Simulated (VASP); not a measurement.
# GaN in VASP: further runs

The runs below take GaN through single point, with LDA.

Program: VASP 6.6.1. These are calculated values, not measurements. Logs are shortened: lines on timing, memory, paths and dates and some standing lists are left out, and cuts for length are marked.

## Step 1: The cell of the first run

The cell holds a slab with vacuum, 2 atoms: a = 3.221 Å, b = 3.221 Å, c = 28.000 Å, α = 90.00°, β = 90.00°, γ = 120.00°.

## Step 2: Single point, LDA

File INCAR:

```
  PREC = Accurate
  ENCUT = 520
  EDIFF = 1E-6
  ISMEAR = 0
  SIGMA = 0.02
  LREAL = False
  LASPH = True
  NELM = 120
  ALGO = Normal
  ISIF = 2
  LWAVE = False
  LCHARG = False
  LDIPOL = True
  IDIPOL = 3
  DIPOL = 0.5 0.5 0.500
  NBANDS = 16
  GGA_COMPAT = False
  NELMDL = -8
```

File KPOINTS:

```
regular mesh
0
Gamma
  12 12 1
```

File POSCAR:

```
GaN
1.0
    3.2210000000      0.0000000000      0.0000000000
   -1.6105000000      2.7894678256      0.0000000000
    0.0000000000      0.0000000000     28.0000000000
Ga N
1 1
Direct
    0.3333333333      0.6666666667      0.5127500000
    0.6666666667      0.3333333333      0.4872500000
```

Potentials or basis: VASP PAW LDA potentials, release 64 (Ga_d, N).

The run is started by

```bash
> cat potpaw_LDA.64/Ga_d/POTCAR potpaw_LDA.64/N/POTCAR > POTCAR
> mpirun -np 1 vasp_std > vasp.out
```

OUTCAR:

```text
PREC = Accurate
   ENCUT = 520
   EDIFF = 1E-6
   ISMEAR = 0
   LREAL = False
   LASPH = True
   NELM = 120
   ISIF = 2
   NELMDL = -8

 ion  position               nearest neighbor table
   1  0.333  0.667  0.513-   2 1.99   2 1.99   2 1.99
   2  0.667  0.333  0.487-   1 1.99   1 1.99   1 1.99

  LATTYP: Found a hexagonal cell.
 ALAT       =     3.2210000000
 C/A-ratio  =     8.6929524992

  Lattice vectors:

 A1 = (   3.2210000000,   0.0000000000,   0.0000000000)
 A2 = (  -1.6105000000,   2.7894678256,   0.0000000000)
 A3 = (   0.0000000000,   0.0000000000,  28.0000000000)

Analysis of symmetry for initial positions (statically):
=====================================================================
 Subroutine PRICEL returns:
 Original cell was already a primitive cell.

 Routine SETGRP: Setting up the symmetry group for a
 hexagonal supercell.

 Subroutine GETGRP returns: Found  6 space group operations
 (whereof  6 operations were pure point group operations)
 out of a pool of 24 trial point group operations.

The static configuration has the point symmetry C_3v.

Analysis of symmetry for dynamics (positions and initial velocities):
=====================================================================
 Subroutine PRICEL returns:
 Original cell was already a primitive cell.

 Routine SETGRP: Setting up the symmetry group for a
 hexagonal supercell.

 Subroutine GETGRP returns: Found  6 space group operations
 (whereof  6 operations were pure point group operations)
 out of a pool of 24 trial point group operations.

The dynamic configuration has the point symmetry C_3v.

 Subroutine INISYM returns: Found  6 space group operations
 (whereof  6 operations are pure point group operations),
 and found     1 'primitive' translations

----------------------------------------------------------------------------------------

                                     Primitive cell

  volume of cell :     251.5765

  direct lattice vectors                    reciprocal lattice vectors
     3.221000000  0.000000000  0.000000000     0.310462589  0.179245659  0.000000000
    -1.610500000  2.789467826  0.000000000     0.000000000  0.358491319  0.000000000
     0.000000000  0.000000000 28.000000000     0.000000000  0.000000000  0.035714286

  length of vectors
     3.221000000  3.221000000 28.000000000     0.358491319  0.358491319  0.035714286

  position of ions in fractional coordinates (direct lattice)
     0.333333333  0.666666667  0.512750000
     0.666666667  0.333333333  0.487250000

  ion indices of the primitive-cell ions
   primitive index   ion index
                 1           1
                 2           2

----------------------------------------------------------------------------------------

 KPOINTS: regular mesh

Automatic generation of k-mesh.
 Grid dimensions read from file:
 generate k-points for:   12   12    1

 Generating k-lattice:

  Cartesian coordinates                     Fractional coordinates (reciprocal lattice)
     0.025871882  0.014937138  0.000000000     0.083333333  0.000000000  0.000000000
     0.000000000  0.029874277  0.000000000     0.000000000  0.083333333  0.000000000
     0.000000000  0.000000000  0.035714286     0.000000000  0.000000000  1.000000000

  Length of vectors
     0.029874277  0.029874277  0.035714286

  Shift w.r.t. Gamma in fractional coordinates (k-lattice)
     0.000000000  0.000000000  0.000000000

 Subroutine IBZKPT returns following result:
 ===========================================

 Found     19 irreducible k-points:

 Following reciprocal coordinates:
            Coordinates               Weight
  0.000000  0.000000  0.000000      1.000000
  0.083333 -0.000000  0.000000      6.000000
  0.166667  0.000000  0.000000      6.000000
  0.250000 -0.000000  0.000000      6.000000
  0.333333  0.000000  0.000000      6.000000
  0.416667 -0.000000  0.000000      6.000000
[... 11 lines left out ...]
  0.333333  0.250000  0.000000     12.000000
  0.333333  0.333333  0.000000      2.000000
   k-points           NKPTS =     19   k-points in BZ     NKDIM =     19   number of bands    NBANDS=     16
   number of dos      NEDOS =    301   number of ions     NIONS =      2
   total plane-waves  NPLWV = 120960
   dimension x,y,z NGX =    24 NGY =   24 NGZ =  210
   dimension x,y,z NGXF=    48 NGYF=   48 NGZF=  420
   ions per type =               1   1
   NGX,Y,Z   is equivalent  to a cutoff of  12.39, 12.39, 12.47 a.u.
   NGXF,Y,Z  is equivalent  to a cutoff of  24.77, 24.77, 24.94 a.u.
 SYSTEM =  unknown system
   PREC   = accura    normal or accurate (medium, high low for compatibility)
   ISTART =      0    job   : 0-new  1-cont  2-samecut
   ICHARG =      2    charge: 1-file 2-atom 10-const
   ISPIN  =      1    spin polarized calculation?
   LNONCOLLINEAR =      F non collinear calculations
   LSORBIT =      F    spin-orbit coupling
   LASPH  =      T    aspherical Exc in radial PAW
   ENCUT  =  520.0 eV  38.22 Ry    6.18 a.u.   5.99  5.99 52.06*2*pi/ulx,y,z
   NELM   =    120;   NELMIN=  2; NELMDL= -8     # of ELM steps
   EDIFF  = 0.1E-05   stopping-criterion for ELM
   LREAL  =      F    real-space projection
   EDIFFG = 0.1E-04   stopping-criterion for IOM
   NSW    =      0    number of steps for IOM
   IBRION =     -1    ionic relax: 0-MD 1-quasi-New 2-CG
   NFREE  =      0    steps in history (QN), initial steepest desc. (CG)
   ISIF   =      2    stress and relaxation
   ISYM   =      2    0-nonsym 1-usesym 2-fastsym
   POTIM  = 0.5000    time-step for ionic-motion
   TEBEG  =    0.0;   TEEND  =   0.0 temperature during run
   PSTRESS=    0.0 pullay stress
   NELECT =      18.0000    total number of electrons
   NUPDOWN=      -1.0000    fix difference up-down
   EMIN   =  10.00;   EMAX   =-10.00  energy-range for DOS
   EFERMI =   0.00;   METHOD = LEGACY
   ISMEAR =     0;   SIGMA  =   0.02  broadening in eV -4-tet -1-fermi 0-gaus
   EFERMI_NEDOS =   21; number of points for ismear=-14 and -15
   IALGO  =     38    algorithm
   IMIX   =      4    mixing-type and parameters
     AMIX     =   0.40;   BMIX     =  1.00
     AMIX_MAG =   1.60;   BMIX_MAG =  1.00
  volume/ion in A,a.u.               =     125.79       848.86
  Fermi-wavevector in a.u.,A,eV,Ry     =   0.679635  1.284324  6.284579  0.461904
  Thomas-Fermi vector in A             =   1.757890
   LORBIT       =      0    0 simple, 1 ext, 2 COOP (PROOUT), +10 PAW based schemes
   GGA     = CA    functional components
   LHFCALC =     F    Hartree Fock is set to
   AEXX    =    0.0000 exact exchange contribution
   IVDW    =     0    specifies the selected vdW correction
   LEPSILON=     F    determine dielectric tensor
   LRPA    =     F    only Hartree local field effects (RPA)
 non-spin polarized calculation
 Gauss-broadening in eV      SIGMA  =   0.02
  energy-cutoff  :      520.00
  volume of cell :      251.58
 maximum number of plane-waves:      6852
 NGX is ok and might be reduce to    24
   NGX = 11   NGY = 11   NGZ =105

 dipolmoment           0.000000      0.000000      0.000000 electrons x Angstroem

 number of electron      17.9999988 magnetization

 dipolmoment           0.000000      0.000000     -0.162605 electrons x Angstroem

 Free energy of the ion-electron system (eV)
  ---------------------------------------------------
  ext. energy  EPLUGINS =         0.00000000
  ---------------------------------------------------
  free energy    TOTEN  =       -11.63938071 eV

  energy without entropy =      -11.63938071  energy(sigma->0) =      -11.63938071

 E-fermi :  -4.5017     XC(G=0):  -1.7059

 val. band max:       -4.6498945324   @ k =   0.0000   0.0000   0.0000
 cond. band min:      -3.5948218833   @ k =   0.0000   0.0000   0.0000
 fundamental gap:      1.0550726491
 Fermi energy:        -4.5017415307

 k-point     1 :       0.0000    0.0000    0.0000
  band No.  band energies     occupation
      1     -19.1831      2.00000
      2     -18.3578      2.00000
      3     -18.3578      2.00000
      4     -18.2216      2.00000
      5     -18.2216      2.00000
      6     -17.7162      2.00000
[... 8 lines left out ...]
     15       2.3161      0.00000
     16       2.4715      0.00000

 k-point     2 :       0.0833   -0.0000    0.0000
  band No.  band energies     occupation
      1     -19.1634      2.00000
      2     -18.3674      2.00000
      3     -18.3522      2.00000
      4     -18.2258      2.00000
      5     -18.2171      2.00000
      6     -17.6433      2.00000
[... 8 lines left out ...]
     15       2.4236      0.00000
     16       2.6158      0.00000

 k-point     3 :       0.1667    0.0000    0.0000
  band No.  band energies     occupation
      1     -19.1229      2.00000
      2     -18.3804      2.00000
      3     -18.3402      2.00000
      4     -18.2369      2.00000
      5     -18.2010      2.00000
      6     -17.4285      2.00000
[... 8 lines left out ...]
     15       2.6783      0.00000
     16       3.0340      0.00000

 k-point     4 :       0.2500   -0.0000    0.0000
  band No.  band energies     occupation
      1     -19.0959      2.00000
      2     -18.3791      2.00000
      3     -18.3311      2.00000
      4     -18.2497      2.00000
      5     -18.1710      2.00000
      6     -17.0809      2.00000
[... 8 lines left out ...]
     15       2.9049      0.00000
     16       3.5121      0.00000

 k-point     5 :       0.3333    0.0000    0.0000
  band No.  band energies     occupation
      1     -19.0938      2.00000
      2     -18.3700      2.00000
      3     -18.3280      2.00000
      4     -18.2568      2.00000
      5     -18.1342      2.00000
      6     -16.6440      2.00000
[... 8 lines left out ...]
     15       3.6096      0.00000
     16       4.2094      0.00000

 k-point     6 :       0.4167   -0.0000    0.0000
  band No.  band energies     occupation
      1     -19.1029      2.00000
      2     -18.3653      2.00000
      3     -18.3281      2.00000
      4     -18.2561      2.00000
      5     -18.1043      2.00000
      6     -16.2400      2.00000
[... 8 lines left out ...]
     15       4.2702      0.00000
     16       5.0844      0.00000

 k-point     7 :       0.5000   -0.0000    0.0000
  band No.  band energies     occupation
      1     -19.1078      2.00000
      2     -18.3647      2.00000
      3     -18.3285      2.00000
      4     -18.2544      2.00000
      5     -18.0929      2.00000
      6     -16.0660      2.00000
[... 8 lines left out ...]
     15       4.4779      0.00000
     16       4.8156      0.00000

 k-point     8 :       0.0833    0.0833    0.0000
  band No.  band energies     occupation
      1     -19.1335      2.00000
      2     -18.3784      2.00000
      3     -18.3435      2.00000
      4     -18.2329      2.00000
      5     -18.2073      2.00000
      6     -17.4993      2.00000
[... 8 lines left out ...]
     15       2.6172      0.00000
     16       2.9048      0.00000

 k-point     9 :       0.1667    0.0833    0.0000
  band No.  band energies     occupation
      1     -19.1011      2.00000
      2     -18.3823      2.00000
      3     -18.3347      2.00000
      4     -18.2440      2.00000
      5     -18.1850      2.00000
      6     -17.2157      2.00000
[... 8 lines left out ...]
     15       2.8067      0.00000
     16       3.3421      0.00000
[... 77 lines left out ...]
 k-point    14 :       0.2500    0.1667    0.0000
  band No.  band energies     occupation
      1     -19.0845      2.00000
      2     -18.3640      2.00000
      3     -18.3372      2.00000
      4     -18.2559      2.00000
      5     -18.1405      2.00000
      6     -16.4538      2.00000
[... 8 lines left out ...]
     15       3.4678      0.00000
     16       4.1262      0.00000

 k-point    15 :       0.3333    0.1667    0.0000
  band No.  band energies     occupation
      1     -19.0897      2.00000
      2     -18.3565      2.00000
      3     -18.3387      2.00000
      4     -18.2552      2.00000
      5     -18.1258      2.00000
      6     -16.0780      2.00000
[... 8 lines left out ...]
     15       4.1289      0.00000
     16       4.6743      0.00000

 k-point    16 :       0.4167    0.1667    0.0000
  band No.  band energies     occupation
      1     -19.0926      2.00000
      2     -18.3551      2.00000
      3     -18.3386      2.00000
      4     -18.2533      2.00000
      5     -18.1209      2.00000
      6     -15.9200      2.00000
[... 8 lines left out ...]
     15       4.6856      0.00000
     16       4.8797      0.00000

 k-point    17 :       0.2500    0.2500    0.0000
  band No.  band energies     occupation
      1     -19.0833      2.00000
      2     -18.3594      2.00000
      3     -18.3356      2.00000
      4     -18.2563      2.00000
      5     -18.1371      2.00000
      6     -16.0819      2.00000
[... 8 lines left out ...]
     15       4.0945      0.00000
     16       4.7395      0.00000

 k-point    18 :       0.3333    0.2500    0.0000
  band No.  band energies     occupation
      1     -19.0838      2.00000
      2     -18.3621      2.00000
      3     -18.3280      2.00000
      4     -18.2542      2.00000
      5     -18.1392      2.00000
      6     -15.8344      2.00000
[... 8 lines left out ...]
     15       4.7956      0.00000
     16       5.4952      0.00000

 k-point    19 :       0.3333    0.3333    0.0000
  band No.  band energies     occupation
      1     -19.0812      2.00000
      2     -18.3662      2.00000
      3     -18.3204      2.00000
      4     -18.2536      2.00000
      5     -18.1472      2.00000
      6     -15.7400      2.00000
[... 8 lines left out ...]
     15       5.4829      0.00000
     16       5.7658      0.00000

------------------------ aborting loop because EDIFF is reached ----------------------------------------

 vacuum level on the upper side and lower side of the slab       (xc-potential included)        -1.614         1.599

  FORCE on cell =-STRESS in cart. coord.  units (eV):
  Direction    XX          YY          ZZ          XY          YZ          ZX
  --------------------------------------------------------------------------------------
  -------------------------------------------------------------------------------------
  Total       -2.9593611     -2.9593611     -2.7401236     -0.0000000     -0.0000000      0.0000000
  in kB      -18.8468350    -18.8468350    -17.4506107     -0.0000000     -0.0000000      0.0000000
  external PRESSURE =     -18.3814269 kB  Pullay stress =       0.0000000 kB

 VOLUME and BASIS-vectors are now :
 -----------------------------------------------------------------------------
  energy-cutoff  :      520.00
  volume of cell :      251.58
      direct lattice vectors                 reciprocal lattice vectors
     3.221000000  0.000000000  0.000000000     0.310462589  0.179245659  0.000000000
    -1.610500000  2.789467826  0.000000000     0.000000000  0.358491319  0.000000000
     0.000000000  0.000000000 28.000000000     0.000000000  0.000000000  0.035714286

 POSITION                                       TOTAL-FORCE (eV/Angst)
 -----------------------------------------------------------------------------------
     -0.00000      1.85965     14.35700         0.000000      0.000000     -3.831416
      1.61050      0.92982     13.64300        -0.000000     -0.000000      3.831416
 -----------------------------------------------------------------------------------
    total drift:                               -0.000000      0.000000     -0.000064

  FREE ENERGIE OF THE ION-ELECTRON SYSTEM (eV)
  ---------------------------------------------------
  free  energy   TOTEN  =       -11.6393807091 eV

  energy  without entropy=      -11.6393807091  energy(sigma->0) =      -11.63938071

 vacuum level on the upper side and lower side of the slab        -0.684         2.594
```

It took 2.2 min on 1 thread of Intel Xeon (Emerald Rapids), shared host; peak memory 0.3 GiB.

What came out:

| Property | Result |
| --- | --- |
| Free energy | -11.6394 eV |
| Largest force | 3.831 eV/Å |
| Band gap on the k mesh | 1.06 eV |

Forces in eV/Å, atoms in the order of the input:
```
Ga   0.000  0.000 -3.831
N    0.000  0.000  3.831
```

Levels at points of the mesh, in eV from the valence-band top:
```csv
k point,band 7,band 8,band 9,band 10,band 11,band 12
"(0.00, 0.00, 0.00)",-3.81,0.00,0.00,1.06,3.64,4.26
"(0.50, 0.00, 0.00)",-5.56,-1.30,-1.12,1.92,4.46,7.43
```

## Step 3: Single point, LDA

This run uses another cell than the first one.

File INCAR:

```
SYSTEM = GaN
  PREC = Accurate
  ENCUT = 520
  EDIFF = 1E-6
  ISMEAR = 0
  SIGMA = 0.02
  LREAL = .False.
  LASPH = .True.
  NELM = 120
  ALGO = Normal
  ISIF = 2
  LWAVE = .False.
  LCHARG = .False.
  LDIPOL = .True.
  IDIPOL = 3
  DIPOL = 0.5 0.5 0.500
  GGA = CA
  NBANDS = 16
  GGA_COMPAT = .False.
  NELMDL = -8
```

File KPOINTS:

```
Automatic mesh
0
Gamma
  12 12 1
  0 0 0
```

File POSCAR:

```
GaN
1.0
    3.1000000000      0.0000000000      0.0000000000
   -1.5500000000      2.6846787517      0.0000000000
    0.0000000000      0.0000000000     28.0000000000
Ga N
1 1
Direct
    0.3333333333      0.6666666667      0.5051071429
    0.6666666667      0.3333333333      0.4948928571
```

Potentials or basis: VASP PAW LDA potentials, release 64 (Ga_d, N).

The run is started by

```bash
> cat potpaw_LDA.64/Ga_d/POTCAR potpaw_LDA.64/N/POTCAR > POTCAR
> mpirun -np 1 vasp_std > vasp.out
```

Wall time 1.7 min (1 thread of Intel Xeon (Emerald Rapids), shared host); peak memory 0.29 GiB.

It converged, with:

```
Free energy            : -12.7440 eV
Largest force          : 1.117 eV/Å
Band gap on the k mesh : 2.31 eV
```

Forces on the atoms (eV/Å):
```
Ga   0.000  0.000 -1.117
N    0.000  0.000  1.117
```

Levels at points of the mesh, in eV from the valence-band top:
```
           k point  band 6  band 7  band 8  band 9  band 10  band 11  band 12  band 13
(0.00, 0.00, 0.00)  -12.43   -3.09    0.00    0.00     2.31     4.65     5.09     5.81
(0.50, 0.00, 0.00)  -11.05   -6.29   -1.95   -0.50     4.05     5.89     8.64     9.37
```
